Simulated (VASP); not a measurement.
Set up this calculation in VASP 6.6.1, as the native input.

* Task: single point
* Functional: HSE06
* Potentials or basis: VASP PAW PBE potentials, release 64 (In_d, P)
* Cutoff: 520 eV
* k mesh: 6 × 6 × 6
* Occupations: fermi-dirac, width 0.05 eV
* Spin: no spin polarisation
* Dipole correction: no
* Grid for exact exchange (PRECFOCK): Normal
* Further INCAR settings: ALGO = Normal; EDIFF = 1e-06; NBANDS = 16
* Share of exact exchange: 0.25
* Screening parameter: 0.2079 1/Å

The system is InP.

```xyz
2
Lattice="0.0000 2.7503 2.7503 2.7503 0.0000 2.7503 2.7503 2.7503 0.0000" Properties=species:S:1:pos:R:3 pbc="T T T"
In    0.0000    0.0000    0.0000
P     2.7503    2.7503    2.7503
```

These files were run (other wordings do the same):

POSCAR

```
InP
1.0
    0.0000000000      2.7502506615      2.7502506615
    2.7502506615      0.0000000000      2.7502506615
    2.7502506615      2.7502506615      0.0000000000
In P
1 1
Direct
    0.0000000000      0.0000000000      0.0000000000
    0.5000000000      0.5000000000      0.5000000000
```

INCAR.step1

```
SYSTEM = InP
ALGO = Normal ; EDIFF = 1E-5
ENCUT = 520 ; GGA = PE
ISIF = 2 ; ISMEAR = -1
LASPH = .True. ; LCHARG = .False.
LREAL = .False. ; LWAVE = .True.
NBANDS = 16 ; NELM = 60
PREC = Accurate ; SIGMA = 0.05
```

INCAR.step2

```
SYSTEM = InP
ALGO = Normal ; EDIFF = 1E-6
ENCUT = 520 ; GGA = PE
HFSCREEN = 0.2079 ; ISIF = 2
ISMEAR = -1 ; ISTART = 1
LASPH = .True. ; LCHARG = .False.
LHFCALC = .True. ; LREAL = .False.
LWAVE = .False. ; NBANDS = 16
NELM = 60 ; PREC = Accurate
PRECFOCK = Normal ; SIGMA = 0.05
```

KPOINTS

```
k-points
0
Gamma
  6 6 6
  0 0 0
```

Potentials or basis: VASP PAW PBE potentials, release 64 (In_d, P).

Run with:

```console
$ cat potpaw_PBE.64/In_d/POTCAR potpaw_PBE.64/P/POTCAR > POTCAR
$ cp INCAR.step1 INCAR
$ mpirun -np 1 vasp_std > vasp.out
$ cp INCAR.step2 INCAR
$ mpirun -np 1 vasp_std > vasp.out
```

It gave:

| Property | Result |
| --- | --- |
| Pressure | -0.6 GPa |
| Band gap on the k mesh | zero (bands 9 and 10 overlap by 2.68 eV) |

Caveat: the PAW data sets were made with another functional, which shifts forces and pressure a little; spin-orbit coupling is left out, which moves the levels of the heavy elements.

Wall time 62 min on 1 thread of Intel Xeon 8259CL (shared host), peak memory 0.26 GiB.
